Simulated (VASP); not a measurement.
# Ba2Hg2Ge2Se7 (a cell with a defect) in VASP: single point with PBE

Aim: the single point of Ba2Hg2Ge2Se7 (a cell with a defect) with PBE.

All numbers are computed with VASP 6.6.1; they aren't measurements. Logs are shortened: lines on timing, memory, paths and dates and some standing lists are left out, and cuts for length are marked.

### 1 The cell of the first run

The cell holds a defect, 13 atoms: a = 11.220 Å, b = 6.507 Å, c = 6.472 Å, α = 119.90°, β = 91.98°, γ = 89.19°.

### 2 Single point, PBE, collinear spin, zero start

Input file INCAR:

```
SYSTEM = Ba2Hg2Ge2Se7
  ALGO = Normal
  EDIFF = 1E-7
  ENCUT = 520
  GGA = PE
  ISIF = 2
  ISMEAR = 0
  ISPIN = 2
  LASPH = .TRUE.
  LCHARG = .FALSE.
  LORBIT = 11
  LREAL = .FALSE.
  LWAVE = .FALSE.
  MAGMOM = 0 0 0 0 0 0 0 0 0 0 0 0 0
  NBANDS = 73
  NELECT = 113.0
  NELM = 150
  PREC = Accurate
  SIGMA = 0.1423
```

Input file KPOINTS:

```
Automatic mesh
0
Gamma
  2 3 3
  0 0 0.5
```

Input file POSCAR:

```
Ba2Hg2Ge2Se7
1.0
  -11.2186020000     -0.1597410000     -0.1126230000
   -0.0448500000     -5.6275820000      3.2671250000
    0.1117400000      5.6060410000      3.2315720000
Ba Hg Ge Se
2 2 2 7
Direct
    0.0000610000      0.9919380000      0.0064650000
    0.4976700000      0.0025760000      0.0052450000
    0.7504460000      0.5984790000      0.2598440000
    0.2460180000      0.2567930000      0.5949600000
    0.7545450000      0.2768580000      0.7088260000
    0.2490090000      0.6949410000      0.2596930000
    0.4194240000      0.9335040000      0.4641210000
    0.5853890000      0.4654000000      0.9247290000
    0.0848110000      0.9234830000      0.4626430000
    0.7482700000      0.8910610000      0.6982010000
    0.2468520000      0.6899670000      0.9007930000
    0.7535000000      0.1738250000      0.2992650000
    0.2514950000      0.3128320000      0.1831750000
```

Potentials or basis: VASP PAW PBE potentials, release 64 (Ba_sv, Hg, Ge_d, Se).

Run with:

```console
$ cat potpaw_PBE.64/Ba_sv/POTCAR potpaw_PBE.64/Hg/POTCAR potpaw_PBE.64/Ge_d/POTCAR potpaw_PBE.64/Se/POTCAR > POTCAR
$ mpirun -np 1 vasp_std > vasp.out
```

OUTCAR:

```text
SYSTEM = Ba2Hg2Ge2Se7
   EDIFF = 1E-7
   ENCUT = 520
   GGA = PE
   ISIF = 2
   ISMEAR = 0
   ISPIN = 2
   LASPH = .TRUE.
   LORBIT = 11
   LREAL = .FALSE.
   NELECT = 113.0
   NELM = 150
   PREC = Accurate

 ion  position               nearest neighbor table
   1  0.000  0.992  0.006-  11 3.26  12 3.27  10 3.28   9 3.31  13 3.35   9 3.49   4 4.24
   2  0.498  0.003  0.005-  12 3.27  13 3.28  11 3.34  10 3.36   7 3.36   7 3.39   8 3.40   8 3.46

   3  0.750  0.598  0.260-  10 2.51   8 2.60  12 2.90   5 3.11
   4  0.246  0.257  0.595-  11 2.51   9 2.62   7 2.67  13 2.87   6 3.19   1 4.24
   5  0.755  0.277  0.709-   8 2.34  12 2.39  10 2.48   3 3.11
   6  0.249  0.695  0.260-  13 2.28  11 2.31   9 2.34   7 2.38   4 3.19
   7  0.419  0.934  0.464-   6 2.38   4 2.67   2 3.36   2 3.39
   8  0.585  0.465  0.925-   5 2.34   3 2.60   2 3.40   2 3.46
   9  0.085  0.923  0.463-   6 2.34   4 2.62   1 3.31   1 3.49
  10  0.748  0.891  0.698-   5 2.48   3 2.51   1 3.28   2 3.36
  11  0.247  0.690  0.901-   6 2.31   4 2.51   1 3.26   2 3.34
  12  0.754  0.174  0.299-   5 2.39   3 2.90   1 3.27   2 3.27
  13  0.251  0.313  0.183-   6 2.28   4 2.87   2 3.28   1 3.35

  LATTYP: Found a triclinic cell.
 ALAT       =    11.2347705873
 B/A-ratio  =     0.5792165256
 C/A-ratio  =     2.2613456732
 COS(alpha) =     0.0019636133
 COS(beta)  =     0.4497804723
 COS(gamma) =     0.8663985271

  Lattice vectors:

 A1 = (  -0.1565900000, -11.2336230000,   0.0355530000)
 A2 = (  -0.0448500000,  -5.6275820000,   3.2671250000)
 A3 = ( -11.5758620000, -11.3287410000, -19.5731610000)

Analysis of symmetry for initial positions (statically):
=====================================================================
 Subroutine PRICEL returns:
 Original cell was already a primitive cell.

 Routine SETGRP: Setting up the symmetry group for a
 triclinic supercell.

 Subroutine GETGRP returns: Found  1 space group operations
 (whereof  1 operations were pure point group operations)
 out of a pool of  2 trial point group operations.

The static configuration has the point symmetry C_1 .

Analysis of symmetry for dynamics (positions and initial velocities):
=====================================================================
 Subroutine PRICEL returns:
 Original cell was already a primitive cell.

[... 186 lines left out ...]
 spin component 1

 k-point     1 :       0.0000   -0.0000    0.1667
  band No.  band energies     occupation
      1     -25.6050      1.00000
      2     -25.1482      1.00000
      3     -22.9161      1.00000
      4     -22.8991      1.00000
      5     -22.8987      1.00000
      6     -22.8886      1.00000
[... 699 lines left out ...]
     67       5.9040      0.00000
     68       6.1029      0.00000
 Fermi energy:         1.6937146209

 spin component 2

 k-point     1 :       0.0000   -0.0000    0.1667
  band No.  band energies     occupation
      1     -25.6050      1.00000
      2     -25.1482      1.00000
      3     -22.9161      1.00000
      4     -22.8991      1.00000
      5     -22.8987      1.00000
      6     -22.8885      1.00000
[... 699 lines left out ...]
     67       5.9040      0.00000
     68       6.1030      0.00000
 [bands above 68 left out]

------------------------ aborting loop because EDIFF is reached ----------------------------------------

  FORCE on cell =-STRESS in cart. coord.  units (eV):
  Direction    XX          YY          ZZ          XY          YZ          ZX
  --------------------------------------------------------------------------------------
  -------------------------------------------------------------------------------------
  Total        1.2348746      0.0970485      4.4029353     -1.2022787     -0.1575847      1.0625249
  in kB        4.8329758      0.3798225     17.2319355     -4.7054038     -0.6167453      4.1584442
  external PRESSURE =       7.4815779 kB  Pullay stress =       0.0000000 kB

 VOLUME and BASIS-vectors are now :
 -----------------------------------------------------------------------------
  energy-cutoff  :      520.00
  volume of cell :      409.37
      direct lattice vectors                 reciprocal lattice vectors
   -11.218602000 -0.159741000 -0.112623000    -0.089164660  0.001245820  0.000921886
    -0.044850000 -5.627582000  3.267125000    -0.000281295 -0.088528473  0.153586453
     0.111740000  5.606041000  3.231572000    -0.002823073  0.089545861  0.154202872

 POSITION                                       TOTAL-FORCE (eV/Angst)
 -----------------------------------------------------------------------------------
     -0.04445     -5.54598      3.26167        -0.408788     -0.153380     -0.002946
     -5.58269     -0.06459     -0.03068         0.253377     -0.125673     -0.074307
     -8.41676     -2.03117      2.71049         0.237607      0.183403     -0.138779
     -2.70501      1.85095      2.73392        -0.192313     -0.242986      0.115400
     -8.39815      2.29513      3.11017        -0.672413      0.227178     -0.389470
     -2.79568     -2.49476      3.08163        -0.439085      0.507691      0.416886
     -4.69536     -2.71849      4.50248        -0.421713      0.255631      0.070622
     -6.48479      2.47148      4.44292         0.759377     -0.215839      0.264097
     -0.94118     -2.61693      4.50265         1.127220      0.367575      0.096518
     -8.35649     -1.21990      5.08322        -0.172317     -0.054893      0.383000
     -2.69962      1.12760      5.13738         0.015484     -1.159176     -0.171924
     -8.42757      0.57911      1.45014        -0.269561     -0.135574     -0.000046
     -2.81498     -0.77378      1.58568         0.183124      0.546044     -0.569051
 -----------------------------------------------------------------------------------
    total drift:                                0.002838      0.000857     -0.001473

  FREE ENERGIE OF THE ION-ELECTRON SYSTEM (eV)
  ---------------------------------------------------
  free  energy   TOTEN  =       -48.8363677007 eV

  energy  without entropy=      -48.7895183785  energy(sigma->0) =      -48.81294304

 total charge

# of ion       s       p       d       tot
------------------------------------------
    1        2.003   5.605   0.234   7.842
    2        2.004   5.607   0.245   7.856
    3        0.744   0.321   9.367  10.433
    4        0.707   0.398   9.387  10.491
    5        1.178   1.009  10.058  12.245
    6        1.091   1.182  10.139  12.412
    7        1.464   2.343   0.025   3.832
    8        1.475   2.310   0.032   3.817
    9        1.460   2.365   0.028   3.853
   10        1.468   2.317   0.029   3.815
   11        1.461   2.387   0.035   3.883
   12        1.468   2.323   0.022   3.813
   13        1.459   2.381   0.025   3.865
--------------------------------------------------
tot         17.981  30.549  39.627  88.156

 magnetization (x)

# of ion       s       p       d       tot
------------------------------------------
    1       -0.000   0.000   0.000   0.000
    2        0.000   0.000   0.000   0.000
    3        0.000   0.000   0.000   0.000
    4       -0.000   0.000   0.000   0.000
    5        0.000   0.000   0.000   0.000
    6        0.000   0.000   0.000   0.000
    7        0.000   0.000   0.000   0.000
    8        0.000   0.000   0.000   0.000
    9        0.000   0.000   0.000   0.000
   10        0.000   0.000   0.000   0.000
   11        0.000   0.000   0.000   0.000
   12        0.000   0.000   0.000   0.000
   13        0.000   0.000   0.000   0.000
--------------------------------------------------
tot          0.000   0.001   0.000   0.001
```

stdout:

```text
POSCAR found type information on POSCAR BaHgGeSe
 POSCAR found :  4 types and      13 ions
 scaLAPACK will be used
 LDA part: xc-table for (Slater+PW92), standard interpolation
 POSCAR, INCAR and KPOINTS ok, starting setup
 FFT: planning ... GRIDC
 FFT: planning ... GRID_SOFT
 FFT: planning ... GRID
 WAVECAR not read
 entering main loop
 the old and the new charge density differ
 old charge density:   114.00000 new  113.00000
    0.134E+01
```

It took 11 min on 1 thread of AMD EPYC 9R45 (Zen 5), shared host; peak memory 0.83 GiB.

Results:

```yaml
Free_energy: -48.8364 eV
Largest_force: 1.190 eV/Å
Net_moment: 0.00 μB per cell
Valence_electrons_inside_the_program's_atomic_spheres: Ba 7.84, 7.86; Hg 10.43, 10.49; Ge 12.24, 12.41; Se 3.83, 3.82, 3.85, 3.81, 3.88, 3.87 (each value once)
```

Forces in eV/Å, atoms in the order of the input:
```
Ba  -0.409 -0.153 -0.003
Ba   0.253 -0.126 -0.074
Hg   0.238  0.183 -0.139
Hg  -0.192 -0.243  0.115
Ge  -0.672  0.227 -0.389
Ge  -0.439  0.508  0.417
Se  -0.422  0.256  0.071
Se   0.759 -0.216  0.264
Se   1.127  0.368  0.097
Se  -0.172 -0.055  0.383
Se   0.015 -1.159 -0.172
Se  -0.270 -0.136  0.000
Se   0.183  0.546 -0.569
```

Levels at points of the mesh, in eV from the Fermi level:
Spin up:
```
           k point  band 54  band 55  band 56  band 57  band 58  band 59  band 60  band 61
(0.00, 0.00, 0.50)    -0.97    -0.63    -0.53    -0.19     1.37     2.10     2.34     2.90
(0.50, 0.00, 0.50)    -1.07    -0.61    -0.54    -0.13     1.36     1.88     2.55     3.01
```
Spin down:
```tsv
k point	band 55	band 56	band 57	band 58	band 59	band 60
(0.00, 0.00, 0.50)	-0.63	-0.53	-0.19	1.37	2.10	2.34
(0.50, 0.00, 0.50)	-0.61	-0.54	-0.13	1.36	1.88	2.55
```

Caveat: the k points lie up to 0.37 Å⁻¹ apart; the cell carries a net charge on a neutralising background, which shifts energy and pressure; the cell is charged against a uniform background, so pressure and absolute levels hang on convention; spin-orbit coupling is left out, which moves the levels of the heavy elements.
